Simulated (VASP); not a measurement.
# BAs in VASP: notebook

The runs below take BAs through single point, with PBE+D4.

Everything below comes from runs of VASP 6.6.1. Logs are shortened: lines on timing, memory, paths and dates and some standing lists are left out, and cuts for length are marked.

## (1) The cell of the first run

The cell holds a sheet with vacuum, 2 atoms: a = 3.380 Å, b = 3.380 Å, c = 14.000 Å, α = 90.00°, β = 90.00°, γ = 120.00°.

## (2) Single point, PBE+D4

Contents of INCAR:

```
  ALGO = Normal
  DIPOL = 0.5 0.5 0.500
  EDIFF = 1E-6
  ENCUT = 420
  GGA = PE
  GGA_COMPAT = F
  IDIPOL = 3
  ISIF = 2
  ISMEAR = 0
  IVDW = 13
  LASPH = T
  LCHARG = T
  LDIPOL = T
  LELF = T
  LREAL = F
  LVACPOTAV = T
  LVHAR = T
  LWAVE = F
  NBANDS = 11
  NELM = 120
  NELMDL = -8
  PREC = Accurate
  SIGMA = 0.03
```

Contents of KPOINTS:

```
k-points
0
Gamma
  12 12 1
```

Contents of POSCAR:

```
BAs
1.0
    3.3800000000      0.0000000000      0.0000000000
   -1.6900000000      2.9271658648      0.0000000000
    0.0000000000      0.0000000000     14.0000000000
B As
1 1
Direct
    0.3333330000      0.6666670000      0.5000000000
    0.6666670000      0.3333330000      0.5000000000
```

Potentials or basis: VASP PAW PBE potentials, release 64 (B, As).

Command:

```console
cat potpaw_PBE.64/B/POTCAR potpaw_PBE.64/As/POTCAR > POTCAR
mpirun -np 1 vasp_std > vasp.out
```

OUTCAR:

```text
EDIFF = 1E-6
   ENCUT = 420
   GGA = PE
   ISIF = 2
   ISMEAR = 0
   IVDW = 13
   LASPH = T
   LREAL = F
   NELM = 120
   NELMDL = -8
   PREC = Accurate

 ion  position               nearest neighbor table
   1  0.333  0.667  0.500-   2 1.95   2 1.95   2 1.95
   2  0.667  0.333  0.500-   1 1.95   1 1.95   1 1.95

  LATTYP: Found a hexagonal cell.
 ALAT       =     3.3800000000
 C/A-ratio  =     4.1420118343

  Lattice vectors:

 A1 = (   3.3800000000,   0.0000000000,   0.0000000000)
 A2 = (  -1.6900000000,   2.9271658648,   0.0000000000)
 A3 = (   0.0000000000,   0.0000000000,  14.0000000000)

Analysis of symmetry for initial positions (statically):
=====================================================================
 Subroutine PRICEL returns:
 Original cell was already a primitive cell.

 Routine SETGRP: Setting up the symmetry group for a
 hexagonal supercell.

 Subroutine GETGRP returns: Found 12 space group operations
 (whereof 12 operations were pure point group operations)
 out of a pool of 24 trial point group operations.

The static configuration has the point symmetry D_3h.

Analysis of symmetry for dynamics (positions and initial velocities):
=====================================================================
 Subroutine PRICEL returns:
 Original cell was already a primitive cell.

 Routine SETGRP: Setting up the symmetry group for a
 hexagonal supercell.

 Subroutine GETGRP returns: Found 12 space group operations
 (whereof 12 operations were pure point group operations)
 out of a pool of 24 trial point group operations.

The dynamic configuration has the point symmetry D_3h.

 Subroutine INISYM returns: Found 12 space group operations
 (whereof 12 operations are pure point group operations),
 and found     1 'primitive' translations

----------------------------------------------------------------------------------------

                                     Primitive cell

  volume of cell :     138.5135

  direct lattice vectors                    reciprocal lattice vectors
     3.380000000  0.000000000  0.000000000     0.295857988  0.170813689  0.000000000
    -1.690000000  2.927165865  0.000000000     0.000000000  0.341627378  0.000000000
     0.000000000  0.000000000 14.000000000     0.000000000  0.000000000  0.071428571

  length of vectors
     3.380000000  3.380000000 14.000000000     0.341627378  0.341627378  0.071428571

  position of ions in fractional coordinates (direct lattice)
     0.333333000  0.666667000  0.500000000
     0.666667000  0.333333000  0.500000000

  ion indices of the primitive-cell ions
   primitive index   ion index
                 1           1
                 2           2

----------------------------------------------------------------------------------------

 KPOINTS: k-points

Automatic generation of k-mesh.
 Grid dimensions read from file:
 generate k-points for:   12   12    1

 Generating k-lattice:

  Cartesian coordinates                     Fractional coordinates (reciprocal lattice)
     0.024654832  0.014234474  0.000000000     0.083333333  0.000000000  0.000000000
     0.000000000  0.028468948  0.000000000     0.000000000  0.083333333  0.000000000
     0.000000000  0.000000000  0.071428571     0.000000000  0.000000000  1.000000000

  Length of vectors
     0.028468948  0.028468948  0.071428571

  Shift w.r.t. Gamma in fractional coordinates (k-lattice)
     0.000000000  0.000000000  0.000000000

 Subroutine IBZKPT returns following result:
 ===========================================

 Found     19 irreducible k-points:

 Following reciprocal coordinates:
            Coordinates               Weight
  0.000000  0.000000  0.000000      1.000000
  0.083333  0.000000  0.000000      6.000000
  0.166667 -0.000000  0.000000      6.000000
  0.250000 -0.000000  0.000000      6.000000
  0.333333  0.000000  0.000000      6.000000
  0.416667  0.000000  0.000000      6.000000
[... 11 lines left out ...]
  0.333333  0.250000  0.000000     12.000000
  0.333333  0.333333  0.000000      2.000000
   k-points           NKPTS =     19   k-points in BZ     NKDIM =     19   number of bands    NBANDS=     11
   number of dos      NEDOS =    301   number of ions     NIONS =      2
   total plane-waves  NPLWV =  55296
   dimension x,y,z NGX =    24 NGY =   24 NGZ =   96
   dimension x,y,z NGXF=    48 NGYF=   48 NGZF=  192
   ions per type =               1   1
   NGX,Y,Z   is equivalent  to a cutoff of  11.80, 11.80, 11.40 a.u.
   NGXF,Y,Z  is equivalent  to a cutoff of  23.61, 23.61, 22.80 a.u.
 SYSTEM =  unknown system
   PREC   = accura    normal or accurate (medium, high low for compatibility)
   ISTART =      0    job   : 0-new  1-cont  2-samecut
   ICHARG =      2    charge: 1-file 2-atom 10-const
   ISPIN  =      1    spin polarized calculation?
   LNONCOLLINEAR =      F non collinear calculations
   LSORBIT =      F    spin-orbit coupling
   LASPH  =      T    aspherical Exc in radial PAW
   ENCUT  =  420.0 eV  30.87 Ry    5.56 a.u.   5.65  5.65 23.39*2*pi/ulx,y,z
   NELM   =    120;   NELMIN=  2; NELMDL= -8     # of ELM steps
   EDIFF  = 0.1E-05   stopping-criterion for ELM
   LREAL  =      F    real-space projection
[... 7 lines left out ...]
   TEBEG  =    0.0;   TEEND  =   0.0 temperature during run
   PSTRESS=    0.0 pullay stress
   NELECT =       8.0000    total number of electrons
   NUPDOWN=      -1.0000    fix difference up-down
   EMIN   =  10.00;   EMAX   =-10.00  energy-range for DOS
   EFERMI =   0.00;   METHOD = LEGACY
   ISMEAR =     0;   SIGMA  =   0.03  broadening in eV -4-tet -1-fermi 0-gaus
   EFERMI_NEDOS =   21; number of points for ismear=-14 and -15
   IALGO  =     38    algorithm
   IMIX   =      4    mixing-type and parameters
     AMIX     =   0.40;   BMIX     =  1.00
     AMIX_MAG =   1.60;   BMIX_MAG =  1.00
  volume/ion in A,a.u.               =      69.26       467.37
  Fermi-wavevector in a.u.,A,eV,Ry     =   0.632811  1.195840  5.448453  0.400450
  Thomas-Fermi vector in A             =   1.696254
   LORBIT       =      0    0 simple, 1 ext, 2 COOP (PROOUT), +10 PAW based schemes
   GGA     = PE    functional components
   LHFCALC =     F    Hartree Fock is set to
   AEXX    =    0.0000 exact exchange contribution
   IVDW    =    13    specifies the selected vdW correction
   LEPSILON=     F    determine dielectric tensor
   LRPA    =     F    only Hartree local field effects (RPA)
 non-spin polarized calculation
 Gauss-broadening in eV      SIGMA  =   0.03
  energy-cutoff  :      420.00
  volume of cell :      138.51
 maximum number of plane-waves:      2725
 NGX is ok and might be reduce to    24

 dipolmoment           0.000000      0.000000     -0.000000 electrons x Angstroem

 number of electron       8.0000000 magnetization

 dipolmoment           0.000000      0.000000      0.000000 electrons x Angstroem

 Free energy of the ion-electron system (eV)
  ---------------------------------------------------
  ext. energy  EPLUGINS =         0.00000000
  ---------------------------------------------------
  free energy    TOTEN  =       -10.64199873 eV

  energy without entropy =      -10.64199873  energy(sigma->0) =      -10.64199873

 E-fermi :  -2.6599     XC(G=0):  -3.0658

 val. band max:       -2.7936696522   @ k =   0.3333   0.3333   0.0000
 cond. band min:      -2.0473237134   @ k =   0.3333   0.3333   0.0000
 fundamental gap:      0.7463459388
 Fermi energy:        -2.6599415440

 k-point     1 :       0.0000    0.0000    0.0000
  band No.  band energies     occupation
      1     -16.6290      2.00000
      2      -6.7330      2.00000
      3      -4.3205      2.00000
      4      -4.3204      2.00000
      5       0.7950      0.00000
      6       1.0432      0.00000
      7       2.0161      0.00000
      8       2.0307      0.00000
      9       2.0308      0.00000
     10       2.6093      0.00000
     11       4.5811      0.00000

 k-point     2 :       0.0833    0.0000    0.0000
  band No.  band energies     occupation
      1     -16.5326      2.00000
      2      -6.6239      2.00000
      3      -4.9552      2.00000
      4      -4.5314      2.00000
      5       0.9202      0.00000
      6       1.1831      0.00000
      7       2.1315      0.00000
      8       2.3028      0.00000
      9       2.4521      0.00000
     10       2.7382      0.00000
     11       4.2917      0.00000

 k-point     3 :       0.1667   -0.0000    0.0000
  band No.  band energies     occupation
      1     -16.2467      2.00000
      2      -6.3354      2.00000
      3      -6.2998      2.00000
      4      -5.0202      2.00000
      5       0.8708      0.00000
      6       1.3057      0.00000
      7       2.4593      0.00000
      8       3.0578      0.00000
      9       3.3318      0.00000
     10       3.5360      0.00000
     11       3.5665      0.00000

 k-point     4 :       0.2500   -0.0000    0.0000
  band No.  band energies     occupation
      1     -15.7842      2.00000
      2      -7.8838      2.00000
      3      -5.7718      2.00000
      4      -5.5576      2.00000
      5       0.4252      0.00000
      6       1.8854      0.00000
      7       1.9044      0.00000
      8       3.1174      0.00000
      9       3.6689      0.00000
     10       5.0088      0.00000
     11       5.1219      0.00000
[... 169 lines left out ...]
 k-point    17 :       0.2500    0.2500    0.0000
  band No.  band energies     occupation
      1     -14.3575      2.00000
      2     -10.1087      2.00000
      3      -7.9812      2.00000
      4      -4.0259      2.00000
      5      -0.7298      0.00000
      6       2.8964      0.00000
      7       3.9566      0.00000
      8       4.2178      0.00000
      9       4.6502      0.00000
     10       5.6772      0.00000
     11       5.8496      0.00000

 k-point    18 :       0.3333    0.2500    0.0000
  band No.  band energies     occupation
      1     -13.9008      2.00000
      2     -10.6410      2.00000
      3      -8.4255      2.00000
      4      -3.2860      2.00000
      5      -1.5763      0.00000
      6       3.1502      0.00000
      7       3.8965      0.00000
      8       4.9511      0.00000
      9       5.7426      0.00000
     10       6.6464      0.00000
     11       6.9973      0.00000

 k-point    19 :       0.3333    0.3333    0.0000
  band No.  band energies     occupation
      1     -13.7185      2.00000
      2     -10.7001      2.00000
      3      -8.7947      2.00000
      4      -2.7937      2.00000
      5      -2.0473      0.00000
      6       3.6040      0.00000
      7       3.8186      0.00000
      8       5.6672      0.00000
      9       6.3436      0.00000
     10       6.6954      0.00000
     11       7.1094      0.00000

------------------------ aborting loop because EDIFF is reached ----------------------------------------

  DFT-D4 for vdW energy calculation

  Edisp (eV):   -0.32149

  FORCE on cell =-STRESS in cart. coord.  units (eV):
  Direction    XX          YY          ZZ          XY          YZ          ZX
  --------------------------------------------------------------------------------------
  -------------------------------------------------------------------------------------
  Total      -0.04016    -0.04016    -0.00786     0.00000    -0.00000    -0.00000
  in kB      -0.46457    -0.46457    -0.09097     0.00000    -0.00000    -0.00000
  external pressure =       -0.34 kB  Pullay stress =        0.00 kB

 VOLUME and BASIS-vectors are now :
 -----------------------------------------------------------------------------
  energy-cutoff  :      420.00
  volume of cell :      138.51
      direct lattice vectors                 reciprocal lattice vectors
     3.380000000  0.000000000  0.000000000     0.295857988  0.170813689  0.000000000
    -1.690000000  2.927165865  0.000000000     0.000000000  0.341627378  0.000000000
     0.000000000  0.000000000 14.000000000     0.000000000  0.000000000  0.071428571

 POSITION                                       TOTAL-FORCE (eV/Angst)
 -----------------------------------------------------------------------------------
     -0.00000      1.95144      7.00000         0.000000      0.000000      0.000000
      1.69000      0.97572      7.00000        -0.000000      0.000000      0.000000
 -----------------------------------------------------------------------------------
    total drift:                               -0.000128      0.000074      0.000000

  FREE ENERGIE OF THE ION-ELECTRON SYSTEM (eV)
  ---------------------------------------------------
  free  energy   TOTEN  =       -10.9634864015 eV

  energy  without entropy=      -10.9634864015  energy(sigma->0) =      -10.96348640

 vacuum level on the upper side and lower side of the slab         2.102         2.102
```

Run time: 28 s. Hardware: 1 thread of AMD EPYC 7R13 (Zen 3), shared host; peak memory 0.19 GiB.

Results:

```yaml
Free_energy: -10.9635 eV
Band_gap_on_the_k_mesh: 0.75 eV
Dispersion_energy_per_atom: -0.161 eV
```

Caveat: semilocal functionals underestimate gaps, and a narrow one can read as zero.

## (3) Single point, PBE+D4

This run uses another cell than the first one.

Contents of INCAR:

```
SYSTEM = BAs
PREC = Accurate ; ENCUT = 420
EDIFF = 1E-6 ; ISMEAR = 0
SIGMA = 0.03 ; LREAL = .False.
LASPH = .True. ; NELM = 120
ALGO = Normal ; ISIF = 2
LWAVE = .False. ; LCHARG = .True.
LDIPOL = .True. ; IDIPOL = 3
DIPOL = 0.5 0.5 0.294 ; GGA = PE
IVDW = 13 ; LELF = .True.
LVHAR = .True. ; LVACPOTAV = .True.
NBANDS = 11 ; GGA_COMPAT = .False.
NELMDL = -8
```

Contents of KPOINTS:

```
regular mesh
0
Gamma
  12 12 1
  0 0 0
```

Contents of POSCAR:

```
BAs
1.0
    3.3720582596      0.0000000000      0.0000000000
   -1.6860291298      2.9202881159      0.0000000000
    0.0000000000      0.0000000000     23.8000000000
B As
1 1
Direct
    0.3333333333      0.6666666667      0.2941176471
    0.6666666667      0.3333333333      0.2941176471
```

Potentials or basis: VASP PAW PBE potentials, release 64 (B, As).

Command:

```console
cat potpaw_PBE.64/B/POTCAR potpaw_PBE.64/As/POTCAR > POTCAR
mpirun -np 1 vasp_std > vasp.out
```

Run time: 49 s. Hardware: 1 thread of AMD EPYC 7R13 (Zen 3), shared host; peak memory 0.26 GiB.

The run converged. Its results:

```
Free energy                : -10.9630 eV
Band gap on the k mesh     : 0.74 eV
Dispersion energy per atom : -0.161 eV
```

Levels at points of the mesh, in eV from the valence-band top:
| k point | band 1 | band 2 | band 3 | band 4 | band 5 | band 6 | band 7 | band 8 | band 9 |
| --- | --- | --- | --- | --- | --- | --- | --- | --- | --- |
| (0.00, 0.00, 0.00) | -13.87 | -3.97 | -1.52 | -1.52 | 3.60 | 3.92 | 4.62 | 4.85 | 4.85 |
| (0.50, 0.00, 0.00) | -11.44 | -8.25 | -3.60 | -1.06 | 1.44 | 2.53 | 7.49 | 8.09 | 8.54 |

Caveat: semilocal functionals underestimate gaps, and a narrow one can read as zero.
